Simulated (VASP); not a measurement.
Here is a VASP 6.6.1 calculation.

File INCAR:

```
SYSTEM = SnSe2
  ALGO = Normal
  EDIFF = 1E-6
  ENCUT = 500
  GGA = PS
  GGA_COMPAT = .False.
  ISIF = 2
  ISMEAR = -1
  LASPH = .True.
  LCHARG = .False.
  LREAL = .False.
  LWAVE = .False.
  NBANDS = 20
  NELM = 120
  PREC = Accurate
  SIGMA = 0.05
```

The input KPOINTS:

```
k-points
0
Gamma
  6 6 4
  0 0 0
```

File POSCAR:

```
SnSe2
1.0
    3.4573728629      0.0000000000      0.0000000000
   -1.7286864314      2.9941727296      0.0000000000
    0.0000000000      0.0000000000      5.0927142580
Sn Se
1 2
Direct
    0.0000000000      0.0000000000      0.0000000000
    0.3333333333      0.6666666667      0.3120096549
    0.6666666667      0.3333333333      0.6879903451
```

Potentials or basis: VASP PAW PBE potentials, release 64 (Sn_d, Se).

The run is started by

```console
$ cat potpaw_PBE.64/Sn_d/POTCAR potpaw_PBE.64/Se/POTCAR > POTCAR
$ mpirun -np 1 vasp_std > vasp.out
```

Problem. Estimate the band gap on the k mesh.

Solution. Zero (bands 13 and 14 overlap by 1.81 eV).

Problem. What does it give for the largest force?

Solution. 0.034 eV/Å.

Problem. Estimate the pressure.

Solution. 40.4 GPa.

Forces on the atoms (eV/Å):
```
Sn   0.000  0.000  0.000
Se   0.000  0.000  0.034
Se   0.000  0.000 -0.034
```

Caveat: the cell stands under pressure; the PAW data sets were made with another functional, which shifts forces and pressure a little; spin-orbit coupling is left out, which moves the levels of the heavy elements.

Run time: the PBEsol single point behind this (3 atoms in its input) needed 26 s of wall time on one MPI rank of Intel Xeon 8481C. The host was shared with other jobs, which can slow a run.
